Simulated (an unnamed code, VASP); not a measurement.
One calculation of LiTa4O, two programs

INCAR

```
PREC = Accurate
ENCUT = 600
EDIFF = 1E-6
ISMEAR = 0
SIGMA = 0.1
LREAL = F
LASPH = T
NELM = 100
ALGO = Normal
ISIF = 3
LWAVE = F
LCHARG = F
GGA = PE
IBRION = 2
NSW = 90
EDIFFG = -0.04
```

The input KPOINTS:

```
regular mesh
0
Gamma
  6 6 4
```

File POSCAR:

```
LiTa4O
1.0
    3.4264166200      0.0000000000      0.0000000000
   -1.7132083100      2.9673638400      0.0000000000
    0.0000000000      0.0000000000      7.1228368200
Li Ta O
1 4 1
Direct
    0.0000000000      0.0000000000      0.5000000000
    0.3333333300      0.6666666700      0.7432699200
    0.3333333300      0.6666666700      0.2567300800
    0.6666666700      0.3333333300      0.7432699200
    0.6666666700      0.3333333300      0.2567300800
    0.0000000000      0.0000000000      0.0000000000
```

Input for the unnamed code:

```yaml
crystal:
  lattice:
    - [3.42641662, 0.0, 0.0]
    - [-1.71320831, 2.96736384, 0.0]
    - [0.0, 0.0, 7.12283682]
  atoms:
    - { symbol: Li, position: [0.0, 0.0, 0.5] }
    - { symbol: Ta, position: [0.33333333, 0.66666667, 0.74326992] }
    - { symbol: Ta, position: [0.33333333, 0.66666667, 0.25673008] }
    - { symbol: Ta, position: [0.66666667, 0.33333333, 0.74326992] }
    - { symbol: Ta, position: [0.66666667, 0.33333333, 0.25673008] }
    - { symbol: O, position: [0.0, 0.0, 0.0] }
basis:
  ecutwfc: 420
kpoints:
  mp_grid: { grid: [6, 6, 4] }
hamiltonian:
  xc: pbe
scf:
  occupations: { method: gaussian, width: 0.1 }
  lower_state_search: "off"
output:
  forces: true
  stress: true
  eigenvalues: true
relax:
  adjacent_minimum: "off"
  f_tol: 0.04
  max_steps: 70
  cell: { stress_tol: 0.4 }
```

Change from the starting cell: species swapped into the TiVB4 type (P6/mmm, No. 191).

Alike in both runs: task relaxation of cell and atoms; functional PBE; k mesh 6 × 6 × 4; occupations gaussian, width 0.1 eV; no spin polarisation.

```csv
,VASP,unnamed code
version,VASP 6.6.1,unnamed code
potentials or method,"VASP PAW PBE potentials, release 64 (Li_sv, Ta_pv, O), cutoff 600 eV","scalar-relativistic, plane waves, PAW"
valence electrons in the cell,53,61
```

The unnamed code gave:

* gap on the k mesh at the Fermi level, each at its own relaxed structure (eV): none
* relaxed volume (Å³/atom): 17.04
* relaxed length of the cell vector where the two differ most in proportion (Å): 4.696

Problem. Estimate VASP's values.

Solution. gap on the k mesh at the Fermi level, each at its own relaxed structure (eV): none; relaxed volume (Å³/atom): 16.70; relaxed length of the cell vector where the two differ most in proportion (Å): 4.622.

A gap of «none» marks a metal or a gap that the smearing closes. VASP's potentials hold 53 valence electrons a cell and the unnamed code's 61, so a difference there can come from the potentials and not from the codes.

Spin-orbit coupling is off throughout. Noted on VASP's run: the cutoff is under 1.25 times that of the potentials, so the pressure is a little rough; the volume moved by over 15 %.

How long it took:

|  | unnamed code | VASP |
| --- | --- | --- |
| wall time | 62 s | not given |
| run on | 1 thread | 1 core |
| processor | Arm Neoverse V2 | AMD EPYC 9R45 (Zen 5) |
| launch command | `dft run input.yaml --threads 1 --pin off --max-ram 2560MiB --backend cpu --events-out ev --progress --plain --runs-dir out` | `mpirun -np 1 vasp_std > vasp.out` |

Each run was timed once on a shared host, so it is rough. The unnamed code's time covers its whole relaxation, of 17 steps. The unnamed code was a development build.
